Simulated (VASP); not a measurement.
Here is a VASP 6.6.1 calculation.

INCAR

```
  PREC = Accurate
  ENCUT = 750
  EDIFF = 1E-6
  ISMEAR = 0
  SIGMA = 0.05
  LREAL = False
  LASPH = True
  NELM = 120
  ALGO = Normal
  ISIF = 2
  LWAVE = False
  LCHARG = False
  GGA = PE
  NBANDS = 13
  GGA_COMPAT = False
```

KPOINTS

```
Automatic mesh
0
Gamma
  8 8 8
```

POSCAR

```
Li2O
1.0
    0.0000000000      2.1940250000      2.1940250000
    2.3095000000     -0.1154750000      2.3095000000
    2.3095000000      2.3095000000     -0.1154750000
Li O
2 1
Direct
    0.2500000000      0.2500000000      0.2500000000
    0.7500000000      0.7500000000      0.7500000000
    0.0000000000      0.0000000000      0.0000000000
```

Potentials or basis: VASP PAW PBE potentials, release 64 (Li_sv, O).

Command:

```bash
$ cat potpaw_PBE.64/Li_sv/POTCAR potpaw_PBE.64/O/POTCAR > POTCAR
$ mpirun -np 1 vasp_std > vasp.out
```

(1) Estimate the band gap on the k mesh.

(2) What does it give for the largest force?

## Answers

(1) 4.81 eV, indirect (least direct gap 5.01 eV).

(2) 0.025 eV/Å.

Caveat: the cell differs from its parent crystal (strain -0.1000 x Voigt [0, 0, 0, 1, 0, 0]).

Cost: the PBE single point behind this (3 atoms in its input) took 44 s (wall time) on one MPI rank of Intel Xeon Platinum 8488C (Sapphire Rapids). The host was shared with other jobs, which can slow a run.
